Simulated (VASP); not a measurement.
# Ni2H (P3m1) in VASP: notebook, part 2 of 2

VASP 6.6.1. Earlier steps stand in the parts before.

### Step 4. Single point, PBEsol, collinear spin, ferromagnetic start

INCAR reads:

```
ALGO = Normal ; EDIFF = 1E-6
ENCUT = 600 ; GGA = PS
GGA_COMPAT = F ; ISIF = 2
ISMEAR = 0 ; ISPIN = 2
LASPH = T ; LCHARG = T
LELF = T ; LMAXMIX = 4
LORBIT = 11 ; LREAL = F
LVHAR = T ; LWAVE = F
MAGMOM = 1.59 1.57 0.13 ; NBANDS = 22
NELM = 200 ; NUPDOWN = 3.6
PREC = Accurate ; SIGMA = 0.02
```

KPOINTS reads:

```
k-points
0
Gamma
  10 10 6
```

POSCAR reads:

```
Ni2H
1.0
    2.5155610000      0.0000000000      0.0000000000
   -1.2577805000      2.1785397308      0.0000000000
    0.0000000000      0.0000000000      4.1837080000
Ni H
2 1
Direct
    0.6666666667      0.3333333333      0.2886950000
    0.0000000000      0.0000000000      0.7705680000
    0.3333333333      0.6666666667      0.0247350000
```

Potentials or basis: VASP PAW PBE potentials, release 64 (Ni, H).

Started as:

```
$ cat potpaw_PBE.64/Ni/POTCAR potpaw_PBE.64/H/POTCAR > POTCAR
$ mpirun -np 1 vasp_std > vasp.out
```

OUTCAR:

```text
EDIFF = 1E-6
   ENCUT = 600
   GGA = PS
   ISIF = 2
   ISMEAR = 0
   ISPIN = 2
   LASPH = T
   LORBIT = 11
   LREAL = F
   NELM = 200
   NUPDOWN = 3.6
   PREC = Accurate

 ion  position               nearest neighbor table
   1  0.667  0.333  0.289-   3 1.82   3 1.82   3 1.82   2 2.48   2 2.48   2 2.48   2 2.61   2 2.61
                             2 2.61
   2  0.000  0.000  0.771-   3 1.80   3 1.80   3 1.80   1 2.48   1 2.48   1 2.48   1 2.61   1 2.61
                             1 2.61
   3  0.333  0.667  0.025-   2 1.80   2 1.80   2 1.80   1 1.82   1 1.82   1 1.82

  LATTYP: Found a hexagonal cell.
 ALAT       =     2.5155610000
 C/A-ratio  =     1.6631312061

  Lattice vectors:

 A1 = (   2.5155610000,   0.0000000000,   0.0000000000)
 A2 = (  -1.2577805000,   2.1785397308,   0.0000000000)
 A3 = (   0.0000000000,   0.0000000000,   4.1837080000)

Analysis of symmetry for initial positions (statically):
=====================================================================
 Subroutine PRICEL returns:
 Original cell was already a primitive cell.

 Routine SETGRP: Setting up the symmetry group for a
 hexagonal supercell.

 Subroutine GETGRP returns: Found  6 space group operations
 (whereof  6 operations were pure point group operations)
 out of a pool of 24 trial point group operations.

The static configuration has the point symmetry C_3v.

Analysis of symmetry for dynamics (positions and initial velocities):
=====================================================================
 Subroutine PRICEL returns:
 Original cell was already a primitive cell.

 Routine SETGRP: Setting up the symmetry group for a
 hexagonal supercell.

 Subroutine GETGRP returns: Found  6 space group operations
 (whereof  6 operations were pure point group operations)
 out of a pool of 24 trial point group operations.

The dynamic configuration has the point symmetry C_3v.

Analysis of structural, dynamic, and magnetic symmetry:
=====================================================================
 Subroutine PRICEL returns:
 Original cell was already a primitive cell.

 Routine SETGRP: Setting up the symmetry group for a
 hexagonal supercell.

 Subroutine GETGRP returns: Found  6 space group operations
 (whereof  6 operations were pure point group operations)
 out of a pool of 24 trial point group operations.

The overall configuration has the point symmetry C_3v.

 Subroutine INISYM returns: Found  6 space group operations
 (whereof  6 operations are pure point group operations),
 and found     1 'primitive' translations

----------------------------------------------------------------------------------------

                                     Primitive cell

  volume of cell :      22.9278

  direct lattice vectors                    reciprocal lattice vectors
     2.515561000  0.000000000  0.000000000     0.397525641  0.229511536  0.000000000
    -1.257780500  2.178539731  0.000000000     0.000000000  0.459023072  0.000000000
     0.000000000  0.000000000  4.183708000     0.000000000  0.000000000  0.239022417

  length of vectors
     2.515561000  2.515561000  4.183708000     0.459023072  0.459023072  0.239022417

  position of ions in fractional coordinates (direct lattice)
     0.666666667  0.333333333  0.288695000
[... 75 lines left out ...]
   LNONCOLLINEAR =      F non collinear calculations
   LSORBIT =      F    spin-orbit coupling
   LASPH  =      T    aspherical Exc in radial PAW
   ENCUT  =  600.0 eV  44.10 Ry    6.64 a.u.   5.02  5.02  8.36*2*pi/ulx,y,z
   NELM   =    200;   NELMIN=  2; NELMDL= -5     # of ELM steps
   EDIFF  = 0.1E-05   stopping-criterion for ELM
   LREAL  =      F    real-space projection
   EDIFFG = 0.1E-04   stopping-criterion for IOM
   NSW    =      0    number of steps for IOM
   IBRION =     -1    ionic relax: 0-MD 1-quasi-New 2-CG
   NFREE  =      0    steps in history (QN), initial steepest desc. (CG)
   ISIF   =      2    stress and relaxation
   ISYM   =      2    0-nonsym 1-usesym 2-fastsym
   POTIM  = 0.5000    time-step for ionic-motion
   TEBEG  =    0.0;   TEEND  =   0.0 temperature during run
   PSTRESS=    0.0 pullay stress
   NELECT =      21.0000    total number of electrons
   NUPDOWN=       3.6000    fix difference up-down
   EMIN   =  10.00;   EMAX   =-10.00  energy-range for DOS
   EFERMI =   0.00;   METHOD = LEGACY
   ISMEAR =     0;   SIGMA  =   0.02  broadening in eV -4-tet -1-fermi 0-gaus
   EFERMI_NEDOS =   21; number of points for ismear=-14 and -15
   IALGO  =     38    algorithm
   IMIX   =      4    mixing-type and parameters
     AMIX     =   0.40;   BMIX     =  1.00
     AMIX_MAG =   1.60;   BMIX_MAG =  1.00
  volume/ion in A,a.u.               =       7.64        51.57
  Fermi-wavevector in a.u.,A,eV,Ry     =   1.589867  3.004412 34.391119  2.527676
  Thomas-Fermi vector in A             =   2.688650
   LORBIT       =     11    0 simple, 1 ext, 2 COOP (PROOUT), +10 PAW based schemes
   GGA     = PS    functional components
   LHFCALC =     F    Hartree Fock is set to
   AEXX    =    0.0000 exact exchange contribution
   IVDW    =     0    specifies the selected vdW correction
   LEPSILON=     F    determine dielectric tensor
   LRPA    =     F    only Hartree local field effects (RPA)
 spin polarized calculation
 Gauss-broadening in eV      SIGMA  =   0.02
  energy-cutoff  :      600.00
  volume of cell :       22.93
 maximum number of plane-waves:       776
   NGX =  9   NGY =  9   NGZ = 17

 number of electron      21.0000007 magnetization       3.6000064

 Free energy of the ion-electron system (eV)
  ---------------------------------------------------
  ext. energy  EPLUGINS =         0.00000000
  ---------------------------------------------------
  free energy    TOTEN  =       -12.32210783 eV

  energy without entropy =      -12.32117995  energy(sigma->0) =      -12.32164389

 E-fermi :   8.8133     XC(G=0): -13.6224

 val. band max:       14.2218227990   @ k =  -0.1000   0.5000   0.3333
 cond. band min:       8.8133218099   @ k =  -0.1000   0.4000   0.3333
 fundamental gap:     -5.4085009891
 Fermi energy:        14.2576554405

 spin component 1

 k-point     1 :       0.0000    0.0000    0.0000
  band No.  band energies     occupation
      1      -2.3268      1.00000
      2       3.5966      1.00000
      3       5.6631      1.00000
      4       5.8980      1.00000
      5       5.8980      1.00000
      6       6.1277      1.00000
[... 589 lines left out ...]
     21      35.8552      0.00000
     22      36.2380      0.00000

 [... further k-points ...]

 spin component 2

 k-point     1 :       0.0000    0.0000    0.0000
  band No.  band energies     occupation
      1      -1.7035      1.00000
      2       4.7505      1.00000
      3       6.6693      1.00000
      4       7.4446      1.00000
      5       7.4446      1.00000
      6       7.4640      1.00000
[... 589 lines left out ...]
     21      36.5421      0.00000
     22      37.0077      0.00000

 [... further k-points ...]

------------------------ aborting loop because EDIFF is reached ----------------------------------------

  FORCE on cell =-STRESS in cart. coord.  units (eV):
  Direction    XX          YY          ZZ          XY          YZ          ZX
  --------------------------------------------------------------------------------------
  -------------------------------------------------------------------------------------
  Total        4.3508538      4.3508538      3.0332369      0.0000000     -0.0000000      0.0000000
  in kB      304.0348486    304.0348486    211.9606317      0.0000000     -0.0000000      0.0000000
  external PRESSURE =     273.3434430 kB  Pullay stress =       0.0000000 kB

 VOLUME and BASIS-vectors are now :
 -----------------------------------------------------------------------------
  energy-cutoff  :      600.00
  volume of cell :       22.93
      direct lattice vectors                 reciprocal lattice vectors
     2.515561000  0.000000000  0.000000000     0.397525641  0.229511536  0.000000000
    -1.257780500  2.178539731  0.000000000     0.000000000  0.459023072  0.000000000
     0.000000000  0.000000000  4.183708000     0.000000000  0.000000000  0.239022417

 POSITION                                       TOTAL-FORCE (eV/Angst)
 -----------------------------------------------------------------------------------
      1.25778      0.72618      1.20782         0.000000     -0.000000      0.774366
      0.00000      0.00000      3.22383        -0.000000      0.000000     -0.828949
     -0.00000      1.45236      0.10348        -0.000000      0.000000      0.054583
 -----------------------------------------------------------------------------------
    total drift:                               -0.000001      0.000001     -0.000043

  FREE ENERGIE OF THE ION-ELECTRON SYSTEM (eV)
  ---------------------------------------------------
  free  energy   TOTEN  =       -12.3221078321 eV

  energy  without entropy=      -12.3211799471  energy(sigma->0) =      -12.32164389

 total charge

# of ion       s       p       d       tot
------------------------------------------
    1        0.528   0.651   8.166   9.345
    2        0.529   0.659   8.173   9.362
    3        0.527   0.045   0.000   0.573
--------------------------------------------------
tot          1.585   1.356  16.339  19.280

 magnetization (x)

# of ion       s       p       d       tot
------------------------------------------
    1        0.079   0.147   1.450   1.676
    2        0.079   0.147   1.444   1.670
    3        0.054   0.010   0.000   0.064
--------------------------------------------------
tot          0.212   0.304   2.894   3.410
```

stdout:

```text
POSCAR found type information on POSCAR NiH
 POSCAR found :  2 types and       3 ions
 scaLAPACK will be used
 -----------------------------------------------------------------------------
|                                                                             |
|                                                                             |
|     You enforced a specific xc type in the INCAR file but a different       |
|     I HOPE YOU KNOW WHAT YOU ARE DOING!                                     |
|                                                                             |
 -----------------------------------------------------------------------------

 LDA part: xc-table for (Slater+PW92), standard interpolation
 POSCAR, INCAR and KPOINTS ok, starting setup
 FFT: planning ... GRIDC
 FFT: planning ... GRID_SOFT
 FFT: planning ... GRID
 WAVECAR not read
 entering main loop
```

It took 2.4 min on 1 thread of Intel Xeon 8259CL, shared host; peak memory 0.2 GiB.

Results:

```
Free energy                                           : -12.3221 eV
Pressure                                              : 27.3 GPa
Largest force                                         : 0.829 eV/Å
Net moment                                            : 3.60 μB per cell
Site moments                                          : Ni +1.68, +1.67; H +0.06 μB
Valence electrons inside the program's atomic spheres : Ni 9.35, 9.36; H 0.57
```

Forces in eV/Å, atoms in the order of the input:
```
Ni   0.000  0.000  0.774
Ni   0.000  0.000 -0.829
H    0.000  0.000  0.055
```

Caveat: the stress differs along the axes, from 21 to 30 GPa; the PAW data sets were made with another functional, which shifts forces and pressure a little; the total moment is fixed, so each spin has its own Fermi level and the state may be an excited one.

### Step 5. Summary

```csv
fixed moment (μB),pressure (GPa),moment (μB),largest force (eV/Å)
1.8,3.9,1.80,0.29
2.7,12.0,2.70,0.52
3.6,27.3,3.60,0.83
```

Alike in all rows: task single point; level PBEsol; potentials or basis VASP PAW PBE potentials, release 64 (Ni, H); spin collinear, ferromagnetic start; cell as given; k mesh 10 × 10 × 6; cutoff (eV) 600; smearing gaussian 0.02 eV.

Caveats: the PAW data sets were made with another functional, which shifts forces and pressure a little; the total moment is fixed, so each spin has its own Fermi level and the state may be an excited one; the cell stands under pressure (at least some runs); the stress differs along the axes, from 21 to 30 GPa (at least some runs).

Total energies depend on the potentials used, so only differences within one code and one set of settings carry meaning.
